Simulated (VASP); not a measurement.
# WF3 (R3) in VASP: single point with PBE

Aim: the single point of WF3 with PBE.

All numbers are computed with VASP 6.6.1; they aren't measurements. Logs are shortened: lines on timing, memory, paths and dates and some standing lists are left out, and cuts for length are marked.

## 1. The cell of the first run

Symmetry: R3, No. 146, trigonal system. The conventional cell has a = 5.395 Å, b = 5.395 Å, c = 10.327 Å, α = 90.00°, β = 90.00°, γ = 120.00°. Within 2.4 Å of W (site symmetry 3) lie 3 F at 1.83 Å. F (site symmetry 1) has 1 W at 1.83 Å within 2.4 Å.

The cell was generated, and may not be a known phase.

## 2. Single point, PBE

Input file INCAR:

```
  ALGO = Normal
  EDIFF = 1E-6
  ENCUT = 600
  GGA = PE
  GGA_COMPAT = F
  ISIF = 2
  ISMEAR = 0
  LASPH = T
  LCHARG = F
  LREAL = F
  LWAVE = F
  NBANDS = 26
  NELM = 120
  PREC = Accurate
  SIGMA = 0.2
```

Input file KPOINTS:

```
k-points
0
Gamma
  5 5 5
```

Input file POSCAR:

```
WF3
1.0
    2.6976253776      1.5574747359      3.4422882156
   -2.6976253776      1.5574747359      3.4422882156
    0.0000000000     -3.1149494779      3.4422882129
W F
1 3
Direct
   -0.0006170153     -0.0006170153     -0.0006170153
    1.0017683139      0.3372272355      0.6590246460
    0.6590246460      1.0017683139      0.3372272355
    0.3372272355      0.6590246460      1.0017683139
```

Potentials or basis: VASP PAW PBE potentials, release 64 (W_sv, F).

Started as:

```bash
cat potpaw_PBE.64/W_sv/POTCAR potpaw_PBE.64/F/POTCAR > POTCAR
mpirun -np 1 vasp_std > vasp.out
```

OUTCAR:

```text
EDIFF = 1E-6
   ENCUT = 600
   GGA = PE
   ISIF = 2
   ISMEAR = 0
   LASPH = T
   LREAL = F
   NELM = 120
   PREC = Accurate

 ion  position               nearest neighbor table
   1  0.999  0.999  0.999-   4 1.83   3 1.83   2 1.83
   2  0.002  0.337  0.659-   1 1.83
   3  0.659  0.002  0.337-   1 1.83
   4  0.337  0.659  0.002-   1 1.83

  LATTYP: Found a trigonal (rhomboedric) cell.
 ALAT       =     4.6424409948
 COS(alpha) =     0.3246941879

  Lattice vectors:

 A1 = (   2.6976253776,   1.5574747359,   3.4422882156)
 A2 = (  -2.6976253776,   1.5574747359,   3.4422882156)
 A3 = (   0.0000000000,  -3.1149494779,   3.4422882129)

Analysis of symmetry for initial positions (statically):
=====================================================================
 Subroutine PRICEL returns:
 Original cell was already a primitive cell.

 Routine SETGRP: Setting up the symmetry group for a
 trigonal (rhombohedral) supercell.

 Subroutine GETGRP returns: Found  3 space group operations
 (whereof  3 operations were pure point group operations)
 out of a pool of 12 trial point group operations.

The static configuration has the point symmetry C_3 .

Analysis of symmetry for dynamics (positions and initial velocities):
=====================================================================
 Subroutine PRICEL returns:
 Original cell was already a primitive cell.

 Routine SETGRP: Setting up the symmetry group for a
 trigonal (rhombohedral) supercell.

 Subroutine GETGRP returns: Found  3 space group operations
 (whereof  3 operations were pure point group operations)
 out of a pool of 12 trial point group operations.

The dynamic configuration has the point symmetry C_3 .

 Subroutine INISYM returns: Found  3 space group operations
 (whereof  3 operations are pure point group operations),
 and found     1 'primitive' translations

----------------------------------------------------------------------------------------

                                     Primitive cell

  volume of cell :      86.7763

  direct lattice vectors                    reciprocal lattice vectors
     2.697625378  1.557474736  3.442288216     0.185348197  0.107010831  0.096834812
    -2.697625378  1.557474736  3.442288216    -0.185348197  0.107010831  0.096834812
     0.000000000 -3.114949478  3.442288213     0.000000000 -0.214021663  0.096834812

  length of vectors
     4.642440995  4.642440995  4.642440995     0.234909031  0.234909031  0.234909031

  position of ions in fractional coordinates (direct lattice)
     0.999382985  0.999382985  0.999382985
     0.001768314  0.337227236  0.659024646
     0.659024646  0.001768314  0.337227236
     0.337227236  0.659024646  0.001768314

  ion indices of the primitive-cell ions
   primitive index   ion index
                 1           1
                 2           2
                 3           3
                 4           4

----------------------------------------------------------------------------------------

 KPOINTS: k-points

Automatic generation of k-mesh.
 Grid dimensions read from file:
 generate k-points for:    5    5    5

 Generating k-lattice:

  Cartesian coordinates                     Fractional coordinates (reciprocal lattice)
     0.037069639  0.021402166  0.019366962     0.200000000  0.000000000  0.000000000
    -0.037069639  0.021402166  0.019366962     0.000000000  0.200000000  0.000000000
     0.000000000 -0.042804333  0.019366962     0.000000000  0.000000000  0.200000000

  Length of vectors
     0.046981806  0.046981806  0.046981806

  Shift w.r.t. Gamma in fractional coordinates (k-lattice)
     0.000000000  0.000000000  0.000000000

 Subroutine IBZKPT returns following result:
 ===========================================

 Found     23 irreducible k-points:

 Following reciprocal coordinates:
            Coordinates               Weight
  0.000000  0.000000  0.000000      1.000000
  0.200000  0.000000 -0.000000      6.000000
  0.400000 -0.000000  0.000000      6.000000
  0.200000  0.200000  0.000000      6.000000
  0.400000  0.200000 -0.000000      6.000000
 -0.400000  0.000000 -0.200000      6.000000
[... 15 lines left out ...]
  0.400000  0.400000  0.400000      2.000000
 -0.400000  0.400000  0.400000      6.000000
   k-points           NKPTS =     23   k-points in BZ     NKDIM =     23   number of bands    NBANDS=     26
   number of dos      NEDOS =    301   number of ions     NIONS =      4
   total plane-waves  NPLWV =  64000
   dimension x,y,z NGX =    40 NGY =   40 NGZ =   40
   dimension x,y,z NGXF=    80 NGYF=   80 NGZF=   80
   ions per type =               1   3
   NGX,Y,Z   is equivalent  to a cutoff of  14.32, 14.32, 14.32 a.u.
   NGXF,Y,Z  is equivalent  to a cutoff of  28.65, 28.65, 28.65 a.u.
 SYSTEM =  unknown system
   PREC   = accura    normal or accurate (medium, high low for compatibility)
   ISTART =      0    job   : 0-new  1-cont  2-samecut
   ICHARG =      2    charge: 1-file 2-atom 10-const
   ISPIN  =      1    spin polarized calculation?
   LNONCOLLINEAR =      F non collinear calculations
   LSORBIT =      F    spin-orbit coupling
   LASPH  =      T    aspherical Exc in radial PAW
   ENCUT  =  600.0 eV  44.10 Ry    6.64 a.u.   9.27  9.27  9.27*2*pi/ulx,y,z
   NELM   =    120;   NELMIN=  2; NELMDL= -5     # of ELM steps
   EDIFF  = 0.1E-05   stopping-criterion for ELM
   LREAL  =      F    real-space projection
   EDIFFG = 0.1E-04   stopping-criterion for IOM
   NSW    =      0    number of steps for IOM
   IBRION =     -1    ionic relax: 0-MD 1-quasi-New 2-CG
   NFREE  =      0    steps in history (QN), initial steepest desc. (CG)
   ISIF   =      2    stress and relaxation
   ISYM   =      2    0-nonsym 1-usesym 2-fastsym
   POTIM  = 0.5000    time-step for ionic-motion
   TEBEG  =    0.0;   TEEND  =   0.0 temperature during run
   PSTRESS=    0.0 pullay stress
   NELECT =      35.0000    total number of electrons
   NUPDOWN=      -1.0000    fix difference up-down
   EMIN   =  10.00;   EMAX   =-10.00  energy-range for DOS
   EFERMI =   0.00;   METHOD = LEGACY
   ISMEAR =     0;   SIGMA  =   0.20  broadening in eV -4-tet -1-fermi 0-gaus
   EFERMI_NEDOS =   21; number of points for ismear=-14 and -15
   IALGO  =     38    algorithm
   IMIX   =      4    mixing-type and parameters
     AMIX     =   0.40;   BMIX     =  1.00
     AMIX_MAG =   1.60;   BMIX_MAG =  1.00
  volume/ion in A,a.u.               =      21.69       146.40
  Fermi-wavevector in a.u.,A,eV,Ry     =   1.209569  2.285753 19.906085  1.463056
  Thomas-Fermi vector in A             =   2.345142
   LORBIT       =      0    0 simple, 1 ext, 2 COOP (PROOUT), +10 PAW based schemes
   GGA     = PE    functional components
   LHFCALC =     F    Hartree Fock is set to
   AEXX    =    0.0000 exact exchange contribution
   IVDW    =     0    specifies the selected vdW correction
   LEPSILON=     F    determine dielectric tensor
   LRPA    =     F    only Hartree local field effects (RPA)
 non-spin polarized calculation
 Gauss-broadening in eV      SIGMA  =   0.20
  energy-cutoff  :      600.00
  volume of cell :       86.78
 maximum number of plane-waves:      2909
 NGX is ok and might be reduce to    40

 number of electron      35.0000002 magnetization

 Free energy of the ion-electron system (eV)
  ---------------------------------------------------
  ext. energy  EPLUGINS =         0.00000000
  ---------------------------------------------------
  free energy    TOTEN  =       -23.93507038 eV

  energy without entropy =      -23.79909649  energy(sigma->0) =      -23.86708343

 E-fermi :   1.2258     XC(G=0):  -7.7690

 val. band max:        1.2083920598   @ k =  -0.4000   0.0000  -0.2000
 cond. band min:       1.2290037197   @ k =   0.4000   0.4000   0.4000
 fundamental gap:      0.0206116599
 Fermi energy:         1.2258300800

 k-point     1 :       0.0000    0.0000    0.0000
  band No.  band energies     occupation
      1     -75.1136      2.00000
      2     -39.9329      2.00000
      3     -39.9329      2.00000
      4     -38.4499      2.00000
      5     -25.0031      2.00000
      6     -24.3461      2.00000
[... 18 lines left out ...]
     25      10.4768      0.00000
     26      10.7096      0.00000

 k-point     2 :       0.2000    0.0000   -0.0000
  band No.  band energies     occupation
      1     -75.1136      2.00000
      2     -39.9335      2.00000
      3     -39.9329      2.00000
      4     -38.4501      2.00000
      5     -24.9706      2.00000
      6     -24.3682      2.00000
[... 18 lines left out ...]
     25      10.7354      0.00000
     26      11.7315      0.00000

 k-point     3 :       0.4000   -0.0000    0.0000
  band No.  band energies     occupation
      1     -75.1136      2.00000
      2     -39.9344      2.00000
      3     -39.9330      2.00000
      4     -38.4504      2.00000
      5     -24.9115      2.00000
      6     -24.4092      2.00000
[... 18 lines left out ...]
     25      11.2158      0.00000
     26      11.8956      0.00000

 k-point     4 :       0.2000    0.2000    0.0000
  band No.  band energies     occupation
      1     -75.1136      2.00000
      2     -39.9334      2.00000
      3     -39.9332      2.00000
      4     -38.4503      2.00000
      5     -24.9668      2.00000
      6     -24.3675      2.00000
[... 18 lines left out ...]
     25       9.4959      0.00000
     26      11.7720      0.00000
[... 467 lines left out ...]
      1     -75.1136      2.00000
      2     -39.9341      2.00000
      3     -39.9339      2.00000
      4     -38.4512      2.00000
      5     -24.8966      2.00000
      6     -24.4023      2.00000
[... 18 lines left out ...]
     25       8.2224      0.00000
     26       9.4452      0.00000

 k-point    22 :       0.4000    0.4000    0.4000
  band No.  band energies     occupation
      1     -75.1136      2.00000
      2     -39.9337      2.00000
      3     -39.9335      2.00000
      4     -38.4516      2.00000
      5     -24.9732      2.00000
      6     -24.3634      2.00000
[... 18 lines left out ...]
     25       9.3277      0.00000
     26      10.2334      0.00000

 k-point    23 :      -0.4000    0.4000    0.4000
  band No.  band energies     occupation
      1     -75.1136      2.00000
      2     -39.9339      2.00000
      3     -39.9337      2.00000
      4     -38.4516      2.00000
      5     -24.9432      2.00000
      6     -24.3758      2.00000
[... 18 lines left out ...]
     25       9.0037      0.00000
     26       9.7198      0.00000

------------------------ aborting loop because EDIFF is reached ----------------------------------------

  FORCE on cell =-STRESS in cart. coord.  units (eV):
  Direction    XX          YY          ZZ          XY          YZ          ZX
  --------------------------------------------------------------------------------------
  -------------------------------------------------------------------------------------
  Total        1.1527408      1.1527408      0.1696823     -0.0000002      0.0000000      0.0000000
  in kB       21.2834053     21.2834053      3.1328961     -0.0000030      0.0000000      0.0000000
  external PRESSURE =      15.2332356 kB  Pullay stress =       0.0000000 kB

 VOLUME and BASIS-vectors are now :
 -----------------------------------------------------------------------------
  energy-cutoff  :      600.00
  volume of cell :       86.78
      direct lattice vectors                 reciprocal lattice vectors
     2.697625378  1.557474736  3.442288216     0.185348197  0.107010831  0.096834812
    -2.697625378  1.557474736  3.442288216    -0.185348197  0.107010831  0.096834812
     0.000000000 -3.114949478  3.442288213     0.000000000 -0.214021663  0.096834812

 POSITION                                       TOTAL-FORCE (eV/Angst)
 -----------------------------------------------------------------------------------
      0.00000     -0.00000     10.32049         0.000000      0.000000     -0.006029
     -0.90494     -1.52485      3.43547        -0.238602      0.400951      0.002010
      1.77303     -0.02128      3.43547        -0.227933     -0.407111      0.002010
     -0.86809      1.54613      3.43547         0.466535      0.006160      0.002010
 -----------------------------------------------------------------------------------
    total drift:                                0.000000     -0.000000      0.000062

  FREE ENERGIE OF THE ION-ELECTRON SYSTEM (eV)
  ---------------------------------------------------
  free  energy   TOTEN  =       -23.9350703760 eV

  energy  without entropy=      -23.7990964936  energy(sigma->0) =      -23.86708343
```

It took 68 s on 1 thread of Intel Xeon (Emerald Rapids), shared host; peak memory 0.26 GiB.

Results:

* Free energy: -23.9351 eV
* Pressure: 1.5 GPa
* Largest force: 0.467 eV/Å
* Band gap on the k mesh: zero (an odd number of electrons rules out a gap without spin polarisation)

Forces in eV/Å, atoms in the order of the input:
```
W    0.000  0.000 -0.006
F   -0.239  0.401  0.002
F   -0.228 -0.407  0.002
F    0.467  0.006  0.002
```

Caveat: spin-orbit coupling is left out, which moves the levels of the heavy elements; an odd number of electrons without spin polarisation forces a metal; a magnetic or distorted state may lie lower.

The gap in the log of VASP goes by the Fermi energy; the results here count the filled bands.